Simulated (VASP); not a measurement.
# Si2Mo (I4/mmm) in VASP: further runs, part 2 of 2

VASP 6.6.1.

## 3. Single point, r2SCAN (biaxial strain in the a-b plane: +4.5 %, then relaxed in part)

POSCAR reads:

```
Si2Mo
1.0
    3.3458281667      0.0000000000      0.0000000000
    0.0000000000      3.3458281667      0.0000000000
    0.0000000000      0.0000000000      7.7164071613
Si Mo
4 2
Direct
    0.0000000000      0.0000000000      0.3360306514
    0.5000000000      0.5000000000      0.1639693486
    0.5000000000      0.5000000000      0.8360306514
    0.0000000000      0.0000000000      0.6639693486
    0.0000000000      0.0000000000      0.0000000000
    0.5000000000      0.5000000000      0.5000000000
```

INCAR.step1 reads:

```
PREC = Accurate
ENCUT = 550
ISMEAR = 0
SIGMA = 0.1
LREAL = F
LASPH = T
NELM = 120
NBANDS = 31
GGA = PE
ALGO = Normal
EDIFF = 1E-5
LWAVE = T
LCHARG = F
GGA_COMPAT = F
```

INCAR.step2 reads:

```
PREC = Accurate
ENCUT = 550
EDIFF = 1E-6
ISMEAR = 0
SIGMA = 0.1
LREAL = F
LASPH = T
NELM = 120
ALGO = Normal
ISIF = 2
LWAVE = F
LCHARG = F
METAGGA = R2SCAN
LMIXTAU = T
NBANDS = 31
ISTART = 1
GGA_COMPAT = F
```

KPOINTS reads:

```
Automatic mesh
0
Gamma
  12 12 6
```

Potentials or basis: VASP PAW PBE potentials, release 64 (Si, Mo_sv).

Command:

```bash
> cat potpaw_PBE.64/Si/POTCAR potpaw_PBE.64/Mo_sv/POTCAR > POTCAR
> cp INCAR.step1 INCAR
> mpirun -np 1 vasp_std > vasp.out
> cp INCAR.step2 INCAR
> mpirun -np 1 vasp_std > vasp.out
```

OUTCAR:

```text
PREC = Accurate
   ENCUT = 550
   EDIFF = 1E-6
   ISMEAR = 0
   LREAL = F
   LASPH = T
   NELM = 120
   ISIF = 2
   METAGGA = R2SCAN
   ISTART = 1

 ion  position               nearest neighbor table
   1  0.000  0.000  0.336-   4 2.53   5 2.59   6 2.68   6 2.68   6 2.68   6 2.68   2 2.71   2 2.71
                             2 2.71   2 2.71
   2  0.500  0.500  0.164-   3 2.53   6 2.59   5 2.68   5 2.68   5 2.68   5 2.68   1 2.71   1 2.71
                             1 2.71   1 2.71
   3  0.500  0.500  0.836-   2 2.53   6 2.59   5 2.68   5 2.68   5 2.68   5 2.68   4 2.71   4 2.71
                             4 2.71   4 2.71
   4  0.000  0.000  0.664-   1 2.53   5 2.59   6 2.68   6 2.68   6 2.68   6 2.68   3 2.71   3 2.71
                             3 2.71   3 2.71
[... 1045 lines left out ...]
  Total       -9.7969687     -9.7969687      0.1398349      0.0000000     -0.0000000      0.0000000
  in kB     -181.7104497   -181.7104497      2.5936037      0.0000000     -0.0000000      0.0000000
  external PRESSURE =    -120.2757652 kB  Pullay stress =       0.0000000 kB

 VOLUME and BASIS-vectors are now :
 -----------------------------------------------------------------------------
  energy-cutoff  :      550.00
  volume of cell :       86.38
      direct lattice vectors                 reciprocal lattice vectors
     3.345828167  0.000000000  0.000000000     0.298879665  0.000000000  0.000000000
     0.000000000  3.345828167  0.000000000     0.000000000  0.298879665  0.000000000
     0.000000000  0.000000000  7.716407161     0.000000000  0.000000000  0.129593991

 POSITION                                       TOTAL-FORCE (eV/Angst)
 -----------------------------------------------------------------------------------
      0.00000      0.00000      2.59295         0.000000     -0.000000      0.001670
      1.67291      1.67291      1.26525         0.000000      0.000000     -0.001670
      1.67291      1.67291      6.45115        -0.000000      0.000000      0.001670
      0.00000      0.00000      5.12346         0.000000      0.000000     -0.001670
      0.00000      0.00000      0.00000         0.000000     -0.000000     -0.000000
      1.67291      1.67291      3.85820        -0.000000     -0.000000      0.000000
 -----------------------------------------------------------------------------------
    total drift:                                0.000000      0.000000      0.000000

  FREE ENERGIE OF THE ION-ELECTRON SYSTEM (eV)
  ---------------------------------------------------
  free  energy   TOTEN  =       -89.5922759355 eV

  energy  without entropy=      -89.5903916045  energy(sigma->0) =      -89.59133377
```

OSZICAR.step1:

```text
N       E                     dE             d eps       ncg     rms          rms(c)
DAV:   1     0.315870640455E+03    0.31587E+03   -0.23648E+04  7224   0.140E+03
DAV:   2    -0.353437959623E+02   -0.35121E+03   -0.33878E+03  7960   0.362E+02
DAV:   3    -0.479874380974E+02   -0.12644E+02   -0.12312E+02  9163   0.590E+01
DAV:   4    -0.481522976567E+02   -0.16486E+00   -0.16457E+00  8512   0.641E+00
DAV:   5    -0.481543928521E+02   -0.20952E-02   -0.20948E-02  8999   0.740E-01    0.261E+01
DAV:   6    -0.465465619211E+02    0.16078E+01   -0.12569E+01  8179   0.191E+01    0.539E+00
DAV:   7    -0.462605513475E+02    0.28601E+00   -0.23190E+00  7675   0.814E+00    0.549E+00
DAV:   8    -0.461723953737E+02    0.88156E-01   -0.28293E-01  8144   0.331E+00    0.637E-01
DAV:   9    -0.461720630851E+02    0.33229E-03   -0.10719E-02  8809   0.527E-01    0.404E-01
DAV:  10    -0.461722025608E+02   -0.13948E-03   -0.42148E-03  8253   0.424E-01    0.230E-01
DAV:  11    -0.461718509223E+02    0.35164E-03   -0.15496E-03  8262   0.244E-01    0.236E-02
DAV:  12    -0.461718503115E+02    0.61075E-06   -0.49749E-05  7362   0.362E-02
   1 F= -.46171850E+02 E0= -.46170565E+02  d E =-.257001E-02
```

Wall time 14 min (1 thread of Oxide Virtual Turin-like, shared host); peak memory 0.37 GiB.

Results:

| Quantity | Value |
| --- | --- |
| Free energy | -89.5923 eV |
| Pressure | -12.0 GPa |
| Band gap on the k mesh | zero (bands 22 and 23 overlap by 0.67 eV) |

Caveat: the cell differs from its parent crystal (biaxial strain in the a-b plane: +4.5 %, then relaxed in part); the stress differs along the axes, from -18 to 0 GPa; the PAW data sets were made with another functional, which shifts forces and pressure a little.
